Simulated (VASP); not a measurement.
# Ta2O in VASP: further runs, part 2 of 2

VASP 6.6.1. Earlier steps stand in the parts before.

### 3 Single point, PBE

This run uses another cell than the first one.

INCAR

```
SYSTEM = Ta2O
ALGO = Normal ; DIPOL = 0.5 0.5 0.291
EDIFF = 1E-6 ; ENCUT = 520
GGA = PE ; GGA_COMPAT = .False.
IDIPOL = 3 ; ISIF = 2
ISMEAR = 0 ; LASPH = .True.
LCHARG = .False. ; LDIPOL = .True.
LREAL = .False. ; LWAVE = .False.
NBANDS = 21 ; NELM = 120
NELMDL = -8 ; PREC = Accurate
SIGMA = 0.1
```

KPOINTS

```
k-points
0
Gamma
  6 6 1
  0 0 0
```

POSCAR

```
Ta2O
1.0
    2.8516272190      0.0000000000      0.0000000000
   -1.4258136095      2.4695816138      0.0000000000
    0.0000000000      0.0000000000     29.2182400000
Ta O
2 1
Direct
    0.0000000000      0.0000000000      0.3451306712
    0.0000000000      0.0000000000      0.2366976661
    0.6666666667      0.3333333333      0.2909141687
```

Potentials or basis: VASP PAW PBE potentials, release 64 (Ta_pv, O).

The run is started by

```
$ cat potpaw_PBE.64/Ta_pv/POTCAR potpaw_PBE.64/O/POTCAR > POTCAR
$ mpirun -np 1 vasp_std > vasp.out
```

OUTCAR:

```text
SYSTEM = Ta2O
   EDIFF = 1E-6
   ENCUT = 520
   GGA = PE
   ISIF = 2
   ISMEAR = 0
   LASPH = .True.
   LREAL = .False.
   NELM = 120
   NELMDL = -8
   PREC = Accurate

 ion  position               nearest neighbor table
   1  0.000  0.000  0.345-   3 2.28   3 2.28   3 2.28   2 3.17
   2  0.000  0.000  0.237-   3 2.28   3 2.28   3 2.28   1 3.17
   3  0.667  0.333  0.291-   1 2.28   1 2.28   1 2.28   2 2.28   2 2.28   2 2.28

  LATTYP: Found a hexagonal cell.
 ALAT       =     2.8516272190
 C/A-ratio  =    10.2461639464

  Lattice vectors:

 A1 = (   2.8516272190,   0.0000000000,   0.0000000000)
 A2 = (  -1.4258136095,   2.4695816138,   0.0000000000)
 A3 = (   0.0000000000,   0.0000000000,  29.2182400000)

Analysis of symmetry for initial positions (statically):
=====================================================================
 Subroutine PRICEL returns:
 Original cell was already a primitive cell.

 Routine SETGRP: Setting up the symmetry group for a
[... 156 lines left out ...]

  energy without entropy =      -28.89312885  energy(sigma->0) =      -28.89673573

 E-fermi :  -2.6848     XC(G=0):  -3.2207

 val. band max:       -2.8003008941   @ k =   0.3333   0.3333   0.0000
 cond. band min:      -2.6204685243   @ k =   0.1667   0.1667   0.0000
 fundamental gap:      0.1798323697
 Fermi energy:        -2.6847948010

 k-point     1 :       0.0000    0.0000    0.0000
  band No.  band energies     occupation
      1     -38.0988      2.00000
      2     -37.8358      2.00000
      3     -36.8599      2.00000
      4     -36.8599      2.00000
      5     -36.8446      2.00000
      6     -36.8446      2.00000
[... 157 lines left out ...]
     20       1.9945      0.00000
     21       4.8959      0.00000

------------------------ aborting loop because EDIFF is reached ----------------------------------------

 vacuum level on the upper side and lower side of the slab       (xc-potential included)        -0.008        -0.008

  FORCE on cell =-STRESS in cart. coord.  units (eV):
  Direction    XX          YY          ZZ          XY          YZ          ZX
  --------------------------------------------------------------------------------------
  -------------------------------------------------------------------------------------
  Total       -0.0006893     -0.0006893      0.0867891     -0.0000000      0.0000000      0.0000000
  in kB       -0.0053674     -0.0053674      0.6757806     -0.0000000      0.0000000      0.0000000
  external PRESSURE =       0.2216819 kB  Pullay stress =       0.0000000 kB

 VOLUME and BASIS-vectors are now :
 -----------------------------------------------------------------------------
  energy-cutoff  :      520.00
  volume of cell :      205.76
      direct lattice vectors                 reciprocal lattice vectors
     2.851627219  0.000000000  0.000000000     0.350676973  0.202463444  0.000000000
    -1.425813610  2.469581614  0.000000000     0.000000000  0.404926889  0.000000000
     0.000000000  0.000000000 29.218240000     0.000000000  0.000000000  0.034225196

 POSITION                                       TOTAL-FORCE (eV/Angst)
 -----------------------------------------------------------------------------------
      0.00000      0.00000     10.08411         0.000000      0.000000      0.038144
      0.00000      0.00000      6.91589         0.000000      0.000000     -0.038144
      1.42581      0.82319      8.50000        -0.000000      0.000000     -0.000000
 -----------------------------------------------------------------------------------
    total drift:                               -0.000000      0.000000      0.000043

  FREE ENERGIE OF THE ION-ELECTRON SYSTEM (eV)
  ---------------------------------------------------
  free  energy   TOTEN  =       -28.9003426233 eV

  energy  without entropy=      -28.8931288464  energy(sigma->0) =      -28.89673573

 vacuum level on the upper side and lower side of the slab         2.487         2.487
```

stdout:

```text
POSCAR found type information on POSCAR TaO
 POSCAR found :  2 types and       3 ions
 scaLAPACK will be used
 LDA part: xc-table for (Slater+PW92), standard interpolation
 POSCAR, INCAR and KPOINTS ok, starting setup
 FFT: planning ... GRIDC
 FFT: planning ... GRID_SOFT
 FFT: planning ... GRID
 WAVECAR not read
 entering main loop
```

It took 67 s on 1 thread of Intel Xeon 8481C, shared host; peak memory 0.35 GiB.

What came out:

* Free energy: -28.9003 eV
* Largest force: 0.038 eV/Å
* Band gap on the k mesh: zero (bands 14 and 15 overlap by 0.31 eV)

Forces in eV/Å, atoms in the order of the input:
```
Ta   0.000  0.000  0.038
Ta   0.000  0.000 -0.038
O    0.000  0.000  0.000
```

Levels at points of the mesh, in eV from the Fermi level:
```csv
k point,band 12,band 13,band 14,band 15,band 16,band 17
"(0.00, 0.00, 0.00)",-2.64,-1.28,-0.29,0.40,0.40,0.97
"(0.50, 0.00, 0.00)",-3.10,-0.56,0.19,1.77,2.60,2.69
```

Caveat: the k points lie up to 0.42 Å⁻¹ apart; spin-orbit coupling is left out, which moves the levels of the heavy elements.

### 4 Single point, PBE

INCAR

```
  PREC = Accurate
  ENCUT = 520
  EDIFF = 1E-6
  ISMEAR = 0
  SIGMA = 0.1
  LREAL = False
  LASPH = True
  NELM = 120
  ALGO = Normal
  ISIF = 2
  LWAVE = False
  LCHARG = False
  LDIPOL = True
  IDIPOL = 3
  DIPOL = 0.5 0.5 0.500
  GGA = PE
  NBANDS = 21
  GGA_COMPAT = False
  NELMDL = -8
```

KPOINTS

```
regular mesh
0
Gamma
  6 6 1
```

POSCAR

```
Ta2O
1.0
    2.9159885600      0.0000000000      0.0000000000
   -1.4579942800      2.5253198300      0.0000000000
    0.0000000000      0.0000000000     17.0000000000
Ta O
2 1
Direct
    0.0000000000      0.0000000000      0.5796800000
    0.0000000000      0.0000000000      0.4203200000
    0.6666666700      0.3333333300      0.5000000000
```

The run is started by

```
$ cat potpaw_PBE.64/Ta_pv/POTCAR potpaw_PBE.64/O/POTCAR > POTCAR
$ mpirun -np 1 vasp_std > vasp.out
```

Run time: 35 s. Hardware: 1 thread of Intel Xeon (Emerald Rapids), shared host; peak memory 0.25 GiB.

Results (log left out):

```
Free energy            : -28.1996 eV
Largest force          : 3.443 eV/Å
Band gap on the k mesh : zero (bands 14 and 15 overlap by 0.64 eV)
```

Forces in eV/Å, atoms in the order of the input:
```
Ta   0.000  0.000  3.443
Ta   0.000  0.000 -3.443
O    0.000  0.000  0.000
```

Levels at points of the mesh, in eV from the Fermi level:
```tsv
k point	band 10	band 11	band 12	band 13	band 14	band 15	band 16	band 17	band 18	band 19
(0.00, 0.00, 0.00)	-7.42	-4.37	-1.90	-1.65	0.50	0.50	0.68	0.92	0.92	2.96
(0.50, 0.00, 0.00)	-7.81	-3.07	-2.08	-0.22	0.43	1.15	3.24	3.52	3.93	5.06
```

Caveat: the k points lie up to 0.41 Å⁻¹ apart, too coarse for converged energies and pressures of a metal; spin-orbit coupling is left out, which moves the levels of the heavy elements.

### 5 Single point, PBE

This run uses another cell than the first one.

INCAR

```
SYSTEM = Ta2O
PREC     = Accurate       ! precision mode
ENCUT    = 520            ! plane-wave cutoff, eV
EDIFF    = 1E-6           ! SCF threshold, eV
ISMEAR   = 0              ! smearing method
SIGMA    = 0.1            ! smearing width, eV
LREAL    = .False.        ! projectors in reciprocal space
LASPH    = .True.         ! aspherical terms in the spheres
NELM     = 120            ! most SCF steps
ALGO     = Normal         ! electronic algorithm
ISIF     = 2              ! what is computed and relaxed
LWAVE    = .False.        ! write WAVECAR
LCHARG   = .False.        ! write CHGCAR
LDIPOL   = .True.       
IDIPOL   = 3            
DIPOL    = 0.5 0.5 0.291
GGA      = PE             ! functional
NBANDS   = 21             ! bands
GGA_COMPAT= .False.      
NELMDL   = -8
```

KPOINTS

```
Automatic mesh
0
Gamma
  18 18 1
  0 0 0
```

POSCAR

```
Ta2O
1.0
    2.8516272190      0.0000000000      0.0000000000
   -1.4258136095      2.4695816138      0.0000000000
    0.0000000000      0.0000000000     29.2182400000
Ta O
2 1
Direct
    0.0000000000      0.0000000000      0.3451306712
    0.0000000000      0.0000000000      0.2366976661
    0.6666666667      0.3333333333      0.2909141687
```

The run is started by

```
$ cat potpaw_PBE.64/Ta_pv/POTCAR potpaw_PBE.64/O/POTCAR > POTCAR
$ mpirun -np 1 vasp_std > vasp.out
```

It took 4.2 min on 1 thread of Intel Xeon 8481C, shared host; peak memory 0.44 GiB.

The run converged. Its results:

```
Free energy            : -28.9036 eV
Largest force          : 0.053 eV/Å
Band gap on the k mesh : zero (bands 14 and 15 overlap by 0.32 eV)
```

Forces in eV/Å, atoms in the order of the input:
```
Ta   0.000  0.000 -0.053
Ta   0.000  0.000  0.053
O    0.000  0.000  0.000
```

Levels at points of the mesh, in eV from the Fermi level:
| k point | band 11 | band 12 | band 13 | band 14 | band 15 | band 16 | band 17 | band 18 |
| --- | --- | --- | --- | --- | --- | --- | --- | --- |
| (0.00, 0.00, 0.00) | -5.27 | -2.69 | -1.33 | -0.33 | 0.32 | 0.32 | 0.90 | 0.90 |
| (0.50, 0.00, 0.00) | -3.47 | -3.16 | -0.61 | 0.14 | 1.71 | 2.54 | 2.63 | 3.83 |

Caveat: spin-orbit coupling is left out, which moves the levels of the heavy elements.

### 6 The runs side by side

| spin | cell | k mesh | gap on the mesh (eV) | largest force (eV/Å) |
| --- | --- | --- | --- | --- |
| collinear | a = 2.916, b = 2.916, c = 17.000 Å, angles 90.0, 90.0, 120.0°, 3 atoms, atomic positions A | 6 × 6 × 1 | none | 3.44 |
| off | a = 2.852, b = 2.852, c = 29.218 Å, angles 90.0, 90.0, 120.0°, 3 atoms, atomic positions B | 6 × 6 × 1 | none | 0.04 |
| off | a = 2.916, b = 2.916, c = 17.000 Å, angles 90.0, 90.0, 120.0°, 3 atoms, atomic positions A | 6 × 6 × 1 | none | 3.44 |
| off | a = 2.852, b = 2.852, c = 29.218 Å, angles 90.0, 90.0, 120.0°, 3 atoms, atomic positions B | 18 × 18 × 1 | none | 0.05 |

Alike in all rows: task single point; level PBE; potentials or basis VASP PAW PBE potentials, release 64 (Ta_pv, O); cutoff (eV) 520; smearing gaussian 0.1 eV.

Caveats: some runs use coarse meshes; spin-orbit coupling is left out, which moves the levels of the heavy elements.

Total energies depend on the potentials used, so only differences within one code and one set of settings carry meaning.

The gap in the log of VASP goes by the Fermi energy; the results here count the filled bands.